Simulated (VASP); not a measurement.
WS2: single point with PBEsol

System: WS2, a slab with vacuum.

```xyz
3
Lattice="3.1835 0.1194 0.0000 -1.4884 2.6973 0.0000 0.0000 0.0000 16.9506" Properties=species:S:1:pos:R:3 pbc="T T T"
W     0.0689    1.8380    0.0000
S     1.6262    0.9787   15.3911
S     1.6262    0.9787    1.5595
```

This cell differs from its parent crystal: strain +0.0750 x Voigt [0, 0, 0, 0, 0, 1].

```
Program             : VASP 6.6.1
Task                : single point
Functional          : PBEsol
Potentials or basis : VASP PAW PBE potentials, release 64 (W_sv, S)
Cutoff              : 520 eV
k mesh              : 12 × 12 × 2
Occupations         : gaussian, width 0.05 eV
Spin                : no spin polarisation
```

- Largest force: 0.522 eV/Å
- Band gap on the k mesh: 1.77 eV

Forces in eV/Å, atoms in the order of the input:
```
W   -0.515  0.085  0.000
S    0.257 -0.042  0.092
S    0.257 -0.042 -0.092
```

Levels at points of the mesh, in eV from the valence-band top:
| k point | band 10 | band 11 | band 12 | band 13 | band 14 | band 15 | band 16 | band 17 |
| --- | --- | --- | --- | --- | --- | --- | --- | --- |
| (0.00, 0.00, 0.00) | -2.17 | -1.74 | -1.45 | -0.05 | 2.55 | 2.78 | 3.25 | 3.43 |
| (0.50, 0.00, 0.00) | -3.00 | -2.21 | -1.11 | -0.85 | 2.73 | 3.29 | 4.14 | 4.93 |
| (0.00, 0.50, 0.00) | -3.47 | -2.04 | -1.28 | -0.92 | 2.51 | 3.54 | 3.95 | 4.82 |
| (0.50, 0.50, 0.00) | -3.87 | -1.98 | -1.70 | -0.77 | 2.82 | 3.44 | 3.91 | 4.60 |
| (0.00, 0.00, 0.50) | -2.17 | -1.74 | -1.45 | -0.05 | 2.55 | 2.78 | 3.25 | 3.43 |
| (0.50, 0.00, 0.50) | -3.00 | -2.21 | -1.11 | -0.85 | 2.73 | 3.29 | 4.14 | 4.93 |
| (0.00, 0.50, 0.50) | -3.47 | -2.04 | -1.28 | -0.92 | 2.51 | 3.54 | 3.95 | 4.82 |
| (0.50, 0.50, 0.50) | -3.87 | -1.98 | -1.70 | -0.77 | 2.82 | 3.44 | 3.91 | 4.60 |

Wall time 14 min on 1 thread of AMD EPYC (Zen 3), with other jobs on the host, peak memory 0.51 GiB.

Caveat: the cell differs from its parent crystal (strain +0.0750 x Voigt [0, 0, 0, 0, 0, 1]); there is no dipole correction, which matters where the two faces differ; the PAW data sets were made with another functional, which shifts forces and pressure a little; spin-orbit coupling is left out, which moves the levels of the heavy elements.
